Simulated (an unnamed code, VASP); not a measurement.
**TaF3 in VASP and in the unnamed code**

```xyz
8
Lattice="3.9012 0.0000 0.0000 0.0000 3.9012 0.0000 0.0000 0.0000 7.8024" Properties=species:S:1:pos:R:3 pbc="T T T"
Ta    0.0000    0.0000    0.0000
Ta    0.0000    0.0000    3.9012
F     1.9506    0.0000    0.0000
F     0.0000    1.9506    0.0000
F     0.0000    0.0000    1.9506
F     1.9506    0.0000    3.9012
F     0.0000    1.9506    3.9012
F     0.0000    0.0000    5.8518
```

Alike in both runs: task single point; functional PBE; k mesh 5 × 5 × 3; occupations gaussian, width 0.05 eV; collinear spin; Hubbard terms Ta d U = 8.0 eV.

|  | VASP | unnamed code |
| --- | --- | --- |
| version | VASP 6.6.1 | unnamed code |
| potentials or method | VASP PAW PBE potentials, release 64 (Ta_pv, F) | scalar-relativistic, plane waves, PAW |
| plane-wave cutoff (eV) | 600 | 420 |
| valence electrons in the cell | 64 | 68 |

The unnamed code gave:

* net moment per atom (μB): 0.00
* size of the moment on the site where the two differ most (μB): 0.77

Task: Which values does VASP return?

Result: net moment per atom (μB): 0.00; size of the moment on the site where the two differ most (μB): 1.62.

Site moments also hang on the region over which each program counts them. The programs project onto different local orbitals, so the same U acts differently, and such runs can settle in different states. VASP's potentials hold 64 valence electrons a cell and the unnamed code's 68, so a difference there can come from the potentials and not from the codes. The unnamed code's warnings: specified occupation not kept, symmetry narrowed by occupation matrices.

Neither program's run includes spin-orbit coupling.

Run times:

- unnamed code: 29 s of wall time on 4 threads of an Arm Neoverse V1, started by `dft run input.yaml --threads 4 --pin off --max-ram 6144MiB --backend cpu --events-out ev --progress --plain --runs-dir out`.

Each run was timed once on a shared host, so it is rough. A time includes anything else that the run computed. The unnamed code was a development build. These times show the scale of the cost.
